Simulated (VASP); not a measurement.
# ZrTi2B3 (P4/mmm) in VASP: a series of runs

Runs on ZrTi2B3. Level: PBE. Tasks: single point.

Everything below comes from runs of VASP 6.6.1. Logs are shortened: lines on timing, memory, paths and dates and some standing lists are left out, and cuts for length are marked.

## 1. The cell of the first run

It takes space group P4/mmm (No. 123, tetragonal). Conventional cell: a = 2.707 Å, b = 2.707 Å, c = 9.590 Å, α = 90.00°, β = 90.00°, γ = 90.00°. Within 3.4 Å of Zr (site symmetry 4/mmm) lie 8 B at 2.58 Å and 4 Zr at 2.71 Å and 2 Ti at 3.26 Å. Ti (site symmetry 4mm) has 8 B at 2.45 Å and 5 Ti at 2.71 to 3.07 Å and 1 Zr at 3.26 Å within 3.3 Å. B (site symmetry 4mm) has 4 Ti at 2.45 Å and 4 Zr at 2.58 Å and 5 B at 2.71 to 3.07 Å within 3.2 Å. B (site symmetry 4/mmm) has 8 Ti at 2.45 Å and 6 B at 2.71 to 3.07 Å within 3.2 Å.

The cell was generated, and may not be a known phase.

## 2. Single point, PBE

File INCAR:

```
SYSTEM = ZrTi2B3
PREC = Accurate
ENCUT = 500
EDIFF = 1E-6
ISMEAR = 0
SIGMA = 0.2
LREAL = .FALSE.
LASPH = .TRUE.
NELM = 120
ALGO = Normal
ISIF = 2
LWAVE = .FALSE.
LCHARG = .FALSE.
GGA = PE
NBANDS = 32
GGA_COMPAT = .FALSE.
```

File KPOINTS:

```
regular mesh
0
G
  5 5 2
  0 0 0
```

File POSCAR:

```
ZrTi2B3
1.0
    2.7067463366      0.0000000000      0.0000000000
    0.0000000000      2.7067463366      0.0000000000
    0.0000000000      0.0000000000      9.5897836525
Zr Ti B
1 2 3
Direct
    0.0000000000      0.0000000000      0.0000000000
    0.0000000000      0.0000000000      0.3401108324
    0.0000000000      0.0000000000      0.6598891676
    0.5000000000      0.5000000000      0.1800472009
    0.5000000000      0.5000000000      0.5000000000
    0.5000000000      0.5000000000      0.8199527991
```

Potentials or basis: VASP PAW PBE potentials, release 64 (Zr_sv, Ti_sv, B).

Command:

```sh
$ cat potpaw_PBE.64/Zr_sv/POTCAR potpaw_PBE.64/Ti_sv/POTCAR potpaw_PBE.64/B/POTCAR > POTCAR
$ mpirun -np 1 vasp_std > vasp.out
```

OUTCAR:

```text
SYSTEM = ZrTi2B3
   PREC = Accurate
   ENCUT = 500
   EDIFF = 1E-6
   ISMEAR = 0
   LREAL = .FALSE.
   LASPH = .TRUE.
   NELM = 120
   ISIF = 2
   GGA = PE

 ion  position               nearest neighbor table
   1  0.000  0.000  0.000-   4 2.58   6 2.58   4 2.58   6 2.58   4 2.58   6 2.58   4 2.58   6 2.58
                             2 3.26   3 3.26
   2  0.000  0.000  0.340-   5 2.45   5 2.45   5 2.45   5 2.45   4 2.45   4 2.45   4 2.45   4 2.45
                             1 3.26
   3  0.000  0.000  0.660-   5 2.45   5 2.45   5 2.45   5 2.45   6 2.45   6 2.45   6 2.45   6 2.45
                             1 3.26
   4  0.500  0.500  0.180-   2 2.45   2 2.45   2 2.45   2 2.45   1 2.58   1 2.58   1 2.58   1 2.58

   5  0.500  0.500  0.500-   2 2.45   3 2.45   2 2.45   3 2.45   2 2.45   3 2.45   2 2.45   3 2.45

   6  0.500  0.500  0.820-   3 2.45   3 2.45   3 2.45   3 2.45   1 2.58   1 2.58   1 2.58   1 2.58

  LATTYP: Found a simple tetragonal cell.
 ALAT       =     2.7067463366
 C/A-ratio  =     3.5429192322

  Lattice vectors:

 A1 = (   2.7067463366,   0.0000000000,   0.0000000000)
 A2 = (   0.0000000000,   2.7067463366,   0.0000000000)
 A3 = (   0.0000000000,   0.0000000000,   9.5897836525)

Analysis of symmetry for initial positions (statically):
=====================================================================
 Subroutine PRICEL returns:
 Original cell was already a primitive cell.

 Routine SETGRP: Setting up the symmetry group for a
 simple tetragonal supercell.

 Subroutine GETGRP returns: Found 16 space group operations
 (whereof 16 operations were pure point group operations)
 out of a pool of 16 trial point group operations.

The static configuration has the point symmetry D_4h.

Analysis of symmetry for dynamics (positions and initial velocities):
=====================================================================
 Subroutine PRICEL returns:
 Original cell was already a primitive cell.

 Routine SETGRP: Setting up the symmetry group for a
 simple tetragonal supercell.

 Subroutine GETGRP returns: Found 16 space group operations
 (whereof 16 operations were pure point group operations)
 out of a pool of 16 trial point group operations.

The dynamic configuration has the point symmetry D_4h.

 Subroutine INISYM returns: Found 16 space group operations
 (whereof 16 operations are pure point group operations),
[... 91 lines left out ...]
   EDIFF  = 0.1E-05   stopping-criterion for ELM
   LREAL  =      F    real-space projection
   EDIFFG = 0.1E-04   stopping-criterion for IOM
   NSW    =      0    number of steps for IOM
   IBRION =     -1    ionic relax: 0-MD 1-quasi-New 2-CG
   NFREE  =      0    steps in history (QN), initial steepest desc. (CG)
   ISIF   =      2    stress and relaxation
   ISYM   =      2    0-nonsym 1-usesym 2-fastsym
   POTIM  = 0.5000    time-step for ionic-motion
   TEBEG  =    0.0;   TEEND  =   0.0 temperature during run
   PSTRESS=    0.0 pullay stress
   NELECT =      45.0000    total number of electrons
   NUPDOWN=      -1.0000    fix difference up-down
   EMIN   =  10.00;   EMAX   =-10.00  energy-range for DOS
   EFERMI =   0.00;   METHOD = LEGACY
   ISMEAR =     0;   SIGMA  =   0.20  broadening in eV -4-tet -1-fermi 0-gaus
   EFERMI_NEDOS =   21; number of points for ismear=-14 and -15
   IALGO  =     38    algorithm
   IMIX   =      4    mixing-type and parameters
     AMIX     =   0.40;   BMIX     =  1.00
     AMIX_MAG =   1.60;   BMIX_MAG =  1.00
  volume/ion in A,a.u.               =      11.71        79.02
  Fermi-wavevector in a.u.,A,eV,Ry     =   1.411165  2.666715 27.094448  1.991386
  Thomas-Fermi vector in A             =   2.533044
   LORBIT       =      0    0 simple, 1 ext, 2 COOP (PROOUT), +10 PAW based schemes
   GGA     = PE    functional components
   LHFCALC =     F    Hartree Fock is set to
   AEXX    =    0.0000 exact exchange contribution
   IVDW    =     0    specifies the selected vdW correction
   LEPSILON=     F    determine dielectric tensor
   LRPA    =     F    only Hartree local field effects (RPA)
 non-spin polarized calculation
 Gauss-broadening in eV      SIGMA  =   0.20
  energy-cutoff  :      500.00
  volume of cell :       70.26
 maximum number of plane-waves:      1798
 NGX is ok and might be reduce to    20

 number of electron      45.0000006 magnetization

 Free energy of the ion-electron system (eV)
  ---------------------------------------------------
  ext. energy  EPLUGINS =         0.00000000
  ---------------------------------------------------
  free energy    TOTEN  =       -44.42740253 eV

  energy without entropy =      -44.38134786  energy(sigma->0) =      -44.40437520

 E-fermi :   9.3739     XC(G=0): -12.1942

 val. band max:        9.3506035900   @ k =   0.2000   0.0000   0.0000
 cond. band min:       9.4551840838   @ k =   0.4000   0.4000   0.5000
 fundamental gap:      0.1045804937
 Fermi energy:         9.3738879006

 k-point     1 :       0.0000    0.0000    0.0000
  band No.  band energies     occupation
      1     -47.3497      2.00000
      2     -47.3373      2.00000
      3     -39.1071      2.00000
      4     -23.7102      2.00000
      5     -23.5772      2.00000
      6     -23.2504      2.00000
[... 409 lines left out ...]
     31      13.1375      0.00000
     32      13.7317      0.00000

------------------------ aborting loop because EDIFF is reached ----------------------------------------

  FORCE on cell =-STRESS in cart. coord.  units (eV):
  Direction    XX          YY          ZZ          XY          YZ          ZX
  --------------------------------------------------------------------------------------
  -------------------------------------------------------------------------------------
  Total       -0.1300830     -0.1300830      0.2146151      0.0000000      0.0000000      0.0000000
  in kB       -2.9663825     -2.9663825      4.8940344      0.0000000      0.0000000      0.0000000
  external PRESSURE =      -0.3462435 kB  Pullay stress =       0.0000000 kB

 VOLUME and BASIS-vectors are now :
 -----------------------------------------------------------------------------
  energy-cutoff  :      500.00
  volume of cell :       70.26
      direct lattice vectors                 reciprocal lattice vectors
     2.706746337  0.000000000  0.000000000     0.369447254  0.000000000  0.000000000
     0.000000000  2.706746337  0.000000000     0.000000000  0.369447254  0.000000000
     0.000000000  0.000000000  9.589783652     0.000000000  0.000000000  0.104277639

 POSITION                                       TOTAL-FORCE (eV/Angst)
 -----------------------------------------------------------------------------------
      0.00000      0.00000      0.00000        -0.000000      0.000000      0.000000
      0.00000      0.00000      3.26159         0.000000     -0.000000     -0.017609
      0.00000      0.00000      6.32819        -0.000000     -0.000000      0.017609
      1.35337      1.35337      1.72661         0.000000      0.000000      0.015426
      1.35337      1.35337      4.79489        -0.000000      0.000000      0.000000
      1.35337      1.35337      7.86317        -0.000000      0.000000     -0.015426
 -----------------------------------------------------------------------------------
    total drift:                                0.000000     -0.000000      0.000000

  FREE ENERGIE OF THE ION-ELECTRON SYSTEM (eV)
  ---------------------------------------------------
  free  energy   TOTEN  =       -44.4274025297 eV

  energy  without entropy=      -44.3813478626  energy(sigma->0) =      -44.40437520
```

OSZICAR:

```text
N       E                     dE             d eps       ncg     rms          rms(c)
DAV:   1     0.520754521704E+03    0.52075E+03   -0.21440E+04   768   0.155E+03
DAV:   2     0.649669721263E+01   -0.51426E+03   -0.49523E+03   808   0.477E+02
DAV:   3    -0.478816404510E+02   -0.54378E+02   -0.51858E+02  1304   0.137E+02
DAV:   4    -0.520404503785E+02   -0.41588E+01   -0.41295E+01  1040   0.329E+01
DAV:   5    -0.522533094197E+02   -0.21286E+00   -0.21283E+00  1120   0.675E+00    0.283E+01
DAV:   6    -0.476151583300E+02    0.46382E+01   -0.84948E+01  1072   0.497E+01    0.142E+01
DAV:   7    -0.458321022372E+02    0.17831E+01   -0.37956E+01  1144   0.351E+01    0.106E+01
DAV:   8    -0.445533203598E+02    0.12788E+01   -0.11162E+01  1088   0.110E+01    0.656E+00
DAV:   9    -0.444407026368E+02    0.11262E+00   -0.15766E+00  1192   0.757E+00    0.129E+00
DAV:  10    -0.444291949761E+02    0.11508E-01   -0.11953E-01  1056   0.217E+00    0.715E-01
DAV:  11    -0.444274918401E+02    0.17031E-02   -0.13762E-02  1200   0.785E-01    0.306E-01
DAV:  12    -0.444274149375E+02    0.76903E-04   -0.42146E-03  1120   0.423E-01    0.612E-02
DAV:  13    -0.444274023421E+02    0.12595E-04   -0.52884E-04  1064   0.156E-01    0.242E-02
DAV:  14    -0.444274010858E+02    0.12563E-05   -0.30111E-05  1104   0.309E-02    0.835E-03
DAV:  15    -0.444274030111E+02   -0.19253E-05   -0.23767E-06   856   0.111E-02    0.552E-03
DAV:  16    -0.444274025297E+02    0.48136E-06   -0.92223E-07   520   0.686E-03
   1 F= -.44427403E+02 E0= -.44404375E+02  d E =-.460547E-01
```

stdout:

```text
POSCAR found type information on POSCAR ZrTiB
 POSCAR found :  3 types and       6 ions
 scaLAPACK will be used
 LDA part: xc-table for (Slater+PW92), standard interpolation
 POSCAR, INCAR and KPOINTS ok, starting setup
 FFT: planning ... GRIDC
 FFT: planning ... GRID_SOFT
 FFT: planning ... GRID
 WAVECAR not read
 entering main loop
```

It took 47 s on 1 thread of Intel Xeon 8481C, shared host; peak memory 0.18 GiB.

Results:

```
Free energy            : -44.4274 eV
Pressure               : 0.0 GPa
Largest force          : 0.018 eV/Å
Band gap on the k mesh : zero (an odd number of electrons rules out a gap without spin polarisation)
```

Forces on the atoms (eV/Å):
```
Zr   0.000  0.000  0.000
Ti   0.000  0.000 -0.018
Ti   0.000  0.000  0.018
B    0.000  0.000  0.015
B    0.000  0.000  0.000
B    0.000  0.000 -0.015
```

Stress tensor (GPa, compression positive):
```
-0.30  0.00  0.00
 0.00 -0.30  0.00
 0.00  0.00  0.49
```

Caveat: the k points lie up to 0.46 Å⁻¹ apart, too coarse for converged energies and pressures of a metal; an odd number of electrons without spin polarisation forces a metal; a magnetic or distorted state may lie lower.

[end of part 1 of 2]

The gap in the log of VASP goes by the Fermi energy; the results here count the filled bands.